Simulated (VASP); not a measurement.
A run of VASP 6.6.1 is set up as follows.

POSCAR

```
ZrH
1.0
    3.3175623462      0.0000000000      0.0000000000
    0.0000000000      3.3175623462      0.0000000000
    0.0000000000      0.0000000000      5.0466424291
Zr H
2 2
Direct
    0.0000000000      0.5000000000      0.0000000000
    0.5000000000      0.0000000000      0.5000000000
    0.0000000000      0.0000000000      0.7500000000
    0.0000000000      0.0000000000      0.2500000000
```

The input INCAR.step1:

```
SYSTEM = ZrH
PREC = Accurate
ENCUT = 520
ISMEAR = 0
SIGMA = 0.1
LREAL = .FALSE.
LASPH = .TRUE.
NELM = 100
NBANDS = 21
GGA = PE
ALGO = Normal
EDIFF = 1E-4
LWAVE = .TRUE.
LCHARG = .FALSE.
```

The input INCAR.step2:

```
SYSTEM = ZrH
PREC = Accurate
ENCUT = 520
EDIFF = 1E-6
ISMEAR = 0
SIGMA = 0.1
LREAL = .FALSE.
LASPH = .TRUE.
NELM = 100
ALGO = Normal
ISIF = 2
LWAVE = .FALSE.
LCHARG = .FALSE.
METAGGA = R2SCAN
LMIXTAU = .TRUE.
NBANDS = 21
ISTART = 1
```

KPOINTS

```
Automatic mesh
0
G
  14 14 8
  0 0 0
```

Potentials or basis: VASP PAW PBE potentials, release 64 (Zr_sv, H).

Launch:

```console
$ cat potpaw_PBE.64/Zr_sv/POTCAR potpaw_PBE.64/H/POTCAR > POTCAR
$ cp INCAR.step1 INCAR
$ mpirun -np 1 vasp_std > vasp.out
$ cp INCAR.step2 INCAR
$ mpirun -np 1 vasp_std > vasp.out
```

Q: What does it give for the pressure?

A: -6.2 GPa.

Q: Estimate the band gap on the k mesh.

A: Zero (bands 13 and 14 overlap by 1.09 eV).

Caveat: the cell stands under tension; the PAW data sets were made with another functional, which shifts forces and pressure a little.

Timing: the r2SCAN single point behind this (4 atoms in its input) took 6.1 min of wall time on one MPI rank of Intel Xeon 6975P-C (Granite Rapids). The host was shared with other jobs.
